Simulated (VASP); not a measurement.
Here is a VASP 6.6.1 calculation.

Contents of INCAR:

```
SYSTEM = MgF2
PREC = Accurate ; ENCUT = 600
EDIFF = 1E-8 ; ISMEAR = 0
SIGMA = 0.05 ; LREAL = .False.
LASPH = .True. ; NELM = 120
ALGO = Normal ; ISIF = 2
LWAVE = .False. ; LCHARG = .False.
GGA = PS ; NBANDS = 25
IBRION = 8 ; NSW = 1
GGA_COMPAT = .False.
```

KPOINTS

```
Automatic mesh
0
Gamma
  6 6 8
  0 0 0
```

File POSCAR:

```
MgF2
1.0
    4.6390851824      0.0000000000      0.0000000000
    0.0000000000      4.6390851824      0.0000000000
    0.0000000000      0.0000000000      3.0622033590
Mg F
2 4
Direct
    0.0000000000      0.0000000000      0.0000000000
    0.5000000000      0.5000000000      0.5000000000
    0.3033927073      0.3033927073      0.0000000000
    0.1966072927      0.8033927073      0.5000000000
    0.6966072927      0.6966072927      0.0000000000
    0.8033927073      0.1966072927      0.5000000000
```

Potentials or basis: VASP PAW PBE potentials, release 64 (Mg, F).

Command:

```console
$ cat potpaw_PBE.64/Mg/POTCAR potpaw_PBE.64/F/POTCAR > POTCAR
$ mpirun -np 1 vasp_std > vasp.out
```

Estimate the highest phonon frequency at Γ, LO-TO splitting left out.

500 cm⁻¹.

Phonon frequencies in cm⁻¹ (negative: imaginary):
| q point | frequencies |
| --- | --- |
| (0.000, 0.000, 0.000) | -1 0 0 87 202 236 236 288 288 288 396 397 403 403 419 445 445 500 |

The PBEsol phonon run behind this took 15 min of wall time on one MPI rank of virtual AMD Turin. The host was shared with other jobs.
